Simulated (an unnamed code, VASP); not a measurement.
**Al: VASP beside the unnamed code**

POSCAR

```
Al
1.0
   -0.0505995000      2.0239800000      2.0239800000
    2.0239800000     -0.0505995000      2.0239800000
    1.9733805000      1.9733805000      0.0000000000
Al
1
Direct
    0.0000000000      0.0000000000      0.0000000000
```

INCAR.step1

```
SYSTEM = Al
  ALGO = Normal
  EDIFF = 1E-4
  ENCUT = 520
  GGA = PE
  ISMEAR = 0
  LASPH = .True.
  LCHARG = .False.
  LREAL = .False.
  LWAVE = .True.
  NBANDS = 8
  NELM = 80
  PREC = Accurate
  SIGMA = 0.15
```

INCAR.step2

```
SYSTEM = Al
  ALGO = Normal
  EDIFF = 1E-6
  ENCUT = 520
  ISIF = 2
  ISMEAR = 0
  ISTART = 1
  LASPH = .True.
  LCHARG = .False.
  LMIXTAU = .True.
  LREAL = .False.
  LWAVE = .False.
  METAGGA = R2SCAN
  NBANDS = 8
  NELM = 80
  PREC = Accurate
  SIGMA = 0.15
```

Contents of KPOINTS:

```
k-points
0
Gamma
  20 20 20
  0 0 0
```

Input for the unnamed code:

```yaml
crystal:
  lattice:
    - [-0.0505995, 2.02398, 2.02398]
    - [2.02398, -0.0505995, 2.02398]
    - [1.9733805, 1.9733805, 0.0]
  atoms:
    - { symbol: Al, position: [0.0, 0.0, 0.0] }
basis:
  ecutwfc: 500
kpoints:
  mp_grid: { grid: [20, 20, 20] }
hamiltonian:
  xc: r2scan
scf:
  occupations: { method: gaussian, width: 0.15 }
output:
  forces: true
  stress: true
  eigenvalues: true
  write_density: true
  write_potential: true
  elf: true
  volumetric_format: npy
```

Change from the starting cell: strain -0.0500 x Voigt [0, 0, 0, 0, 0, 1], atoms carried along.

Alike in both runs: task single point; functional r2SCAN; k mesh 20 × 20 × 20; occupations gaussian, width 0.15 eV; no spin polarisation.

```csv
,VASP,unnamed code
version,VASP 6.6.1,unnamed code
potentials or method,"VASP PAW PBE potentials, release 64 (Al)","scalar-relativistic, plane waves, PAW"
plane-wave cutoff (eV),520,500
valence electrons in the cell,3,3
```

VASP gave:

* gap on the k mesh at the Fermi level (eV): none
* pressure (GPa): -3.5
* traceless stress, the component that is largest in VASP (GPa): 1.85

What did the unnamed code give for the same quantities?

gap on the k mesh at the Fermi level (eV): none; pressure (GPa): -3.2; traceless stress, the component that is largest in VASP (GPa): 1.86.

VASP's potentials were made for PBE, not for r2SCAN. A gap of «none» marks a metal or a gap that the smearing closes. The functional is the same, so the differences come from potentials, cutoffs and numerics.

Cost of the runs:

- unnamed code: 22 s of wall time on 1 thread of an Arm Neoverse V1, started by `dft run input.yaml --threads 1 --pin off --max-ram 2560MiB --backend cpu --events-out ev --progress --plain --runs-dir out`.

Each time is that of a single run on a shared host, so it is rough. A run may also have computed things that aren't shown. The unnamed code was a development build.
